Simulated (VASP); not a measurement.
# Rh in VASP: relaxation of the atoms with PBE

Aim: the relaxation of the atoms of Rh with PBE.

Everything below comes from runs of VASP 6.6.1. Logs are shortened: lines on timing, memory, paths and dates and some standing lists are left out, and cuts for length are marked.

### 1 The cell of the first run

The cell holds a slab with vacuum, 3 atoms: a = 2.708 Å, b = 2.708 Å, c = 18.423 Å, α = 90.00°, β = 90.00°, γ = 120.00°.

### 2 Relaxation of the atoms, PBE

File INCAR:

```
PREC = Accurate ; ENCUT = 520
EDIFF = 1E-6 ; ISMEAR = 0
SIGMA = 0.1 ; LREAL = F
LASPH = T ; NELM = 100
ALGO = Normal ; ISIF = 2
LWAVE = F ; LCHARG = F
LDIPOL = T ; IDIPOL = 3
DIPOL = 0.5 0.5 0.500 ; GGA = PE
IBRION = 2 ; NSW = 70
EDIFFG = -0.03
```

File KPOINTS:

```
regular mesh
0
Gamma
  12 12 1
```

File POSCAR:

```
Rh
1.0
    2.7082931626      0.0000000000      0.0000000000
   -1.3541465813      2.3454506797      0.0000000000
    0.0000000000      0.0000000000     18.4226242147
Rh
3
Selective dynamics
Direct
    0.6666666667      0.3333333333      0.3799675833  F F F
    0.3333333333      0.6666666667      0.5000000000  T T T
    0.0000000000      0.0000000000      0.6200324167  T T T
```

Potentials or basis: VASP PAW PBE potentials, release 64 (Rh_pv).

On the command line:

```
$ cat potpaw_PBE.64/Rh_pv/POTCAR > POTCAR
$ mpirun -np 1 vasp_std > vasp.out
```

OUTCAR:

```text
PREC = Accurate
   ENCUT = 520
   EDIFF = 1E-6
   ISMEAR = 0
   LREAL = F
   LASPH = T
   NELM = 100
   ISIF = 2
   GGA = PE
   IBRION = 2
   NSW = 70
   EDIFFG = -0.03

 ion  position               nearest neighbor table
   1  0.667  0.333  0.380-   2 2.71   2 2.71   2 2.71
   2  0.333  0.667  0.500-   1 2.71   3 2.71   1 2.71   3 2.71   3 2.71   1 2.71
   3  0.000  0.000  0.620-   2 2.71   2 2.71   2 2.71

  LATTYP: Found a hexagonal cell.
 ALAT       =     2.7082931626
 C/A-ratio  =     6.8023006036

  Lattice vectors:

 A1 = (   2.7082931626,   0.0000000000,   0.0000000000)
 A2 = (  -1.3541465813,   2.3454506797,   0.0000000000)
 A3 = (   0.0000000000,   0.0000000000,  18.4226242147)

Analysis of symmetry for initial positions (statically):
=====================================================================
 Subroutine PRICEL returns:
 Original cell was already a primitive cell.

 Routine SETGRP: Setting up the symmetry group for a
 hexagonal supercell.

 Subroutine GETGRP returns: Found 12 space group operations
 (whereof  6 operations were pure point group operations)
 out of a pool of 24 trial point group operations.

The static configuration has the point symmetry C_3v.
 The point group associated with its full space group is D_3d.

Analysis of symmetry for dynamics (positions and initial velocities):
=====================================================================
 Subroutine PRICEL returns:
 Original cell was already a primitive cell.

 Routine SETGRP: Setting up the symmetry group for a
 hexagonal supercell.

 Subroutine GETGRP returns: Found 12 space group operations
 (whereof  6 operations were pure point group operations)
 out of a pool of 24 trial point group operations.

The dynamic configuration has the point symmetry C_3v.
 The point group associated with its full space group is D_3d.

Analysis of constrained symmetry for selective dynamics:
=====================================================================
 Subroutine PRICEL returns:
 Original cell was already a primitive cell.

 Routine SETGRP: Setting up the symmetry group for a
 hexagonal supercell.

 Subroutine GETGRP returns: Found  6 space group operations
 (whereof  6 operations were pure point group operations)
 out of a pool of 24 trial point group operations.
[... 114 lines left out ...]
   IALGO  =     38    algorithm
   IMIX   =      4    mixing-type and parameters
     AMIX     =   0.40;   BMIX     =  1.00
     AMIX_MAG =   1.60;   BMIX_MAG =  1.00
  volume/ion in A,a.u.               =      39.01       263.24
  Fermi-wavevector in a.u.,A,eV,Ry     =   1.190477  2.249676 19.282674  1.417237
  Thomas-Fermi vector in A             =   2.326561
   LORBIT       =      0    0 simple, 1 ext, 2 COOP (PROOUT), +10 PAW based schemes
   GGA     = PE    functional components
   LHFCALC =     F    Hartree Fock is set to
   AEXX    =    0.0000 exact exchange contribution
   IVDW    =     0    specifies the selected vdW correction
   LEPSILON=     F    determine dielectric tensor
   LRPA    =     F    only Hartree local field effects (RPA)
 conjugate gradient relaxation of ions
 non-spin polarized calculation
 Gauss-broadening in eV      SIGMA  =   0.10
  energy-cutoff  :      520.00
  volume of cell :      117.02
 maximum number of plane-waves:      3201
   NGX = 11   NGY = 11   NGZ = 69

--------------------------------------- Ionic step        1  -------------------------------------------

 number of electron      44.9999999 magnetization

 Free energy of the ion-electron system (eV)
  ---------------------------------------------------
  ext. energy  EPLUGINS =         0.00000000
  ---------------------------------------------------
  free energy    TOTEN  =       -20.15591863 eV

  energy without entropy =      -20.12506839  energy(sigma->0) =      -20.14049351

------------------------ aborting loop because EDIFF is reached ----------------------------------------

  FORCE on cell =-STRESS in cart. coord.  units (eV):
  Direction    XX          YY          ZZ          XY          YZ          ZX
  --------------------------------------------------------------------------------------
  -------------------------------------------------------------------------------------
  Total       -2.5557578     -2.5557578     -2.1808265      0.0000000      0.0000000      0.0000000
  in kB      -34.9910365    -34.9910365    -29.8578292      0.0000000      0.0000000      0.0000000
  external PRESSURE =     -33.2799674 kB  Pullay stress =       0.0000000 kB
[... 129 lines left out ...]
  FREE ENERGIE OF THE ION-ELECTRON SYSTEM (eV)
  ---------------------------------------------------
  free  energy   TOTEN  =       -20.1806274895 eV

  energy  without entropy=      -20.1529855273  energy(sigma->0) =      -20.16680651

 dipolmoment           0.000000      0.000000      0.000498 electrons x Angstroem

--------------------------------------- Ionic step        5  -------------------------------------------

 number of electron      45.0000001 magnetization

 dipolmoment           0.000000      0.000000     -0.000188 electrons x Angstroem

 Free energy of the ion-electron system (eV)
  ---------------------------------------------------
  ext. energy  EPLUGINS =         0.00000000
  ---------------------------------------------------
  free energy    TOTEN  =       -20.18719387 eV

  energy without entropy =      -20.16064565  energy(sigma->0) =      -20.17391976

 E-fermi :   0.9252     XC(G=0):  -5.9518

 val. band max:        0.9194119962   @ k =   0.3333   0.3333   0.0000
 cond. band min:       0.9420192638   @ k =   0.1667   0.0833   0.0000
 fundamental gap:      0.0226072676
 Fermi energy:         0.9252004087

 k-point     1 :       0.0000    0.0000    0.0000
  band No.  band energies     occupation
      1     -46.0676      2.00000
      2     -45.6214      2.00000
      3     -45.6214      2.00000
      4     -45.3355      2.00000
      5     -45.2237      2.00000
      6     -45.1477      2.00000
[... 559 lines left out ...]
     26       8.0148      0.00000
     27       8.2248      0.00000

------------------------ aborting loop because EDIFF is reached ----------------------------------------

 vacuum level on the upper side and lower side of the slab       (xc-potential included)        -0.015        -0.010

  FORCE on cell =-STRESS in cart. coord.  units (eV):
  Direction    XX          YY          ZZ          XY          YZ          ZX
  --------------------------------------------------------------------------------------
  -------------------------------------------------------------------------------------
  Total       -1.8001596     -1.8001596     -0.1401233     -0.0000000      0.0000000      0.0000000
  in kB      -24.6460951    -24.6460951     -1.9184364     -0.0000000      0.0000000      0.0000000
  external PRESSURE =     -17.0702089 kB  Pullay stress =       0.0000000 kB
[... 18 lines left out ...]
  FREE ENERGIE OF THE ION-ELECTRON SYSTEM (eV)
  ---------------------------------------------------
  free  energy   TOTEN  =       -20.1871938686 eV

  energy  without entropy=      -20.1606456538  energy(sigma->0) =      -20.17391976

 reached required accuracy - stopping structural energy minimisation

 vacuum level on the upper side and lower side of the slab         6.001         6.005
```

OSZICAR:

```text
N       E                     dE             d eps       ncg     rms          rms(c)
DAV:   1     0.435004602780E+03    0.43500E+03   -0.28920E+04  1338   0.157E+03
DAV:   2    -0.944941280751E+01   -0.44445E+03   -0.43548E+03  1153   0.459E+02
[... 66 lines left out ...]
DAV:   5    -0.201887559761E+02   -0.10595E-02   -0.14628E-02  1101   0.915E-01    0.413E-01
DAV:   6    -0.201878926798E+02    0.86330E-03   -0.18145E-02  1113   0.107E+00    0.326E-01
DAV:   7    -0.201872280785E+02    0.66460E-03   -0.30987E-03  1164   0.382E-01    0.752E-02
DAV:   8    -0.201871932581E+02    0.34820E-04   -0.36343E-04  1209   0.111E-01    0.124E-02
DAV:   9    -0.201871953615E+02   -0.21035E-05   -0.34644E-05  1101   0.506E-02    0.166E-02
DAV:  10    -0.201871939334E+02    0.14281E-05   -0.67811E-06   624   0.229E-02    0.539E-03
DAV:  11    -0.201871938686E+02    0.64793E-07   -0.10311E-06   534   0.795E-03
   5 F= -.20187194E+02 E0= -.20173920E+02  d E =-.141234E-01
```

Wall time 5.3 min (1 thread of Intel Xeon 8481C, shared host); peak memory 0.25 GiB.

Results:

* Free energy: -20.1872 eV
* Energy gained by relaxing: 10.4 meV/atom
* Ionic steps: 5
* Band gap on the k mesh: zero (an odd number of electrons rules out a gap without spin polarisation)

Step by step:
```tsv
step	energy change (eV)	largest force on free atoms (eV/Å)	pressure (GPa)
1	0.0000	0.4883	-3.33
2	-0.0097	0.3318	-3.02
3	-0.0172	0.4373	-2.40
4	-0.0247	0.3029	-2.18
5	-0.0313	0.0269	-1.71
```

Final structure:
```xyz
3
Lattice="2.7083 0.0000 0.0000 -1.3541 2.3455 0.0000 0.0000 0.0000 18.4226" Properties=species:S:1:pos:R:3 pbc="T T T"
Rh    1.3541    0.7818    7.0000
Rh    0.0000    1.5636    9.1548
Rh    0.0000    0.0000   11.3058
```

The gap in the log of VASP goes by the Fermi energy; the results here count the filled bands.